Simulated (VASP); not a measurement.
## SiO2 (1T sheet): single point with PBE

SiO2 (1T sheet), a slab with vacuum:

```xyz
3
Lattice="2.6982 0.0000 0.0000 -1.3491 2.3368 0.0000 0.0000 0.0000 27.6241" Properties=species:S:1:pos:R:3 pbc="T T T"
Si    0.0000    1.5578    9.0000
O     1.3491    0.7789    9.9158
O     0.0000    0.0000    8.0842
```

```yaml
Program: VASP 6.6.1
Task: single point
Functional: PBE
Potentials_or_basis: VASP PAW PBE potentials, release 64 (Si, O)
Cutoff: 520 eV
k_mesh: 12 × 12 × 1
Occupations: gaussian, width 0.02 eV
Spin: no spin polarisation
Dipole_correction: yes
Further_INCAR_settings: ALGO = Normal; EDIFF = 1e-06; NBANDS = 15
```

| Quantity | Value |
| --- | --- |
| Largest force | 0.014 eV/Å |
| Band gap on the k mesh | 6.57 eV, indirect (least direct gap 7.15 eV) |

Forces in eV/Å, atoms in the order of the input:
```
Si   0.000  0.000  0.000
O    0.000  0.000  0.014
O    0.000  0.000 -0.014
```

Levels at points of the mesh, in eV from the valence-band top:
```csv
k point,band 6,band 7,band 8,band 9,band 10,band 11
"(0.00, 0.00, 0.00)",-0.89,-0.89,-0.58,6.57,8.37,8.79
"(0.50, 0.00, 0.00)",-1.61,-1.29,-0.80,8.02,10.40,12.72
```

Run time: 40 s on 1 thread of Intel(R) Xeon(R) 6975P-C (Granite Rapids), with other jobs on the host, peak memory 0.29 GiB.
